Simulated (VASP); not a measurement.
Wanted: the native input for a VASP 6.6.1 run.

```
Task                   : single point
Functional             : PBEsol
Potentials or basis    : VASP PAW PBE potentials, release 64 (Sc_sv)
Cutoff                 : 520 eV
k mesh                 : 18 × 18 × 18
Occupations            : gaussian, width 0.15 eV
Spin                   : no spin polarisation
Dipole correction      : no
Further INCAR settings : ALGO = Fast; EDIFF = 1e-07; NBANDS = 12
```

The structure of Sc lies in POSCAR:

```
Sc
1.0
    0.0000000000      2.5259312500      2.2705000000
    2.5259312500      0.0000000000      2.2705000000
    2.5259312500      2.5259312500      0.0000000000
Sc
1
Direct
    0.0000000000      0.0000000000      0.0000000000
```

This cell differs from its parent crystal: strain +0.1125 x Voigt [1, 1, 0, 0, 0, 0].

These files were run (other wordings do the same):

INCAR

```
  ALGO = Fast
  EDIFF = 1E-7
  ENCUT = 520
  GGA = PS
  ISIF = 2
  ISMEAR = 0
  LASPH = True
  LCHARG = False
  LREAL = False
  LWAVE = False
  NBANDS = 12
  NELM = 80
  PREC = Accurate
  SIGMA = 0.15
```

KPOINTS

```
k-points
0
Gamma
  18 18 18
```

Potentials or basis: VASP PAW PBE potentials, release 64 (Sc_sv).

The run is started by

```bash
$ cat potpaw_PBE.64/Sc_sv/POTCAR > POTCAR
$ mpirun -np 1 vasp_std > vasp.out
```

It gave:

```json
{
 "Pressure": "-7.9 GPa",
 "Band gap on the k mesh": "zero (an odd number of electrons rules out a gap without spin polarisation)"
}
```

Caveat: the cell differs from its parent crystal (strain +0.1125 x Voigt [1, 1, 0, 0, 0, 0]); the cell stands under tension; the PAW data sets were made with another functional, which shifts forces and pressure a little.

Wall time 110 s on 1 thread of Intel(R) Xeon(R) 6975P-C (Granite Rapids), on a shared host, peak memory 0.28 GiB.
